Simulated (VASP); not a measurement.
Set up this calculation in VASP 6.6.1, as the native input.

- Task: single point
- Functional: PBEsol
- Potentials or basis: VASP PAW PBE potentials, release 64 (Ac, As)
- Cutoff: 500 eV
- k mesh: 6 × 6 × 6
- Occupations: gaussian, width 0.05 eV
- Spin: no spin polarisation
- Dipole correction: no
- Further INCAR settings: ALGO = Normal; EDIFF = 1e-06; NBANDS = 15

The structure of AcAs lies in POSCAR:

```
AcAs
1.0
    0.0000000000      3.4319582318      3.4319582318
    3.4319582318      0.0000000000      3.4319582318
    3.4319582318      3.4319582318      0.0000000000
Ac As
1 1
Direct
    0.0000000000      0.0000000000      0.0000000000
    0.2500000000      0.2500000000      0.2500000000
```

The input as run:

INCAR

```
PREC = Accurate
ENCUT = 500
EDIFF = 1E-6
ISMEAR = 0
SIGMA = 0.05
LREAL = F
LASPH = T
NELM = 200
ALGO = Normal
ISIF = 2
LWAVE = F
LCHARG = F
GGA = PS
NBANDS = 15
GGA_COMPAT = F
LMAXMIX = 6
```

KPOINTS

```
regular mesh
0
Gamma
  6 6 6
```

Potentials or basis: VASP PAW PBE potentials, release 64 (Ac, As).

Run with:

```bash
$ cat potpaw_PBE.64/Ac/POTCAR potpaw_PBE.64/As/POTCAR > POTCAR
$ mpirun -np 1 vasp_std > vasp.out
```

It gave:

```yaml
Pressure: 2.0 GPa
Band_gap_on_the_k_mesh: 1.02 eV (least direct gap 1.35 eV)
```

Caveat: the PAW data sets were made with another functional, which shifts forces and pressure a little; spin-orbit coupling is left out, which moves the levels of the heavy elements.

It took 10 s on 1 thread of Intel(R) Xeon(R) 6975P-C (Granite Rapids), on a shared host, peak memory 0.21 GiB.
